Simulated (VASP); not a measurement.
Runs of VASP 6.6.1 on Si3B. The structure is that of space group Pm-3n (No. 223), or close to it. The cells are those of the table. The cell was generated, and may not be a known phase.

```tsv
task	cell	k mesh	gap on the mesh (eV)	pressure (GPa)	relaxed volume (Å³/atom)
single point	a = 4.494 Å, 8 atoms	4 × 4 × 4	none	12.4	-
relaxation of cell and atoms	relaxed from a = 4.494 Å, 8 atoms	4 × 4 × 4	none	0.0	(a)
single point	a = 4.655 Å, 8 atoms	4 × 4 × 4	none	0.0	-
relaxation of cell and atoms	relaxed from a = 4.655 Å, 8 atoms	8 × 8 × 8	none	0.0	12.66
```

Alike in all rows: level PBE; potentials or basis VASP PAW PBE potentials, release 64 (Si, B); no spin polarisation; cutoff (eV) 500; smearing gaussian 0.1 eV.

Fill in the values left out.

(a) 12.62.

Caveats: the cell stands under pressure (at least some runs).

A gap of «none» marks levels without a gap at the run's occupations.

Wall-clock times with 8 atoms in the input: PBE single point (2 runs), 18 to 20 s each; PBE cell relaxation (2 runs), 26 to 76 s each. They ran on one MPI rank of Intel Xeon 8481C. This isn't a like-for-like benchmark. The hosts were shared with other jobs.
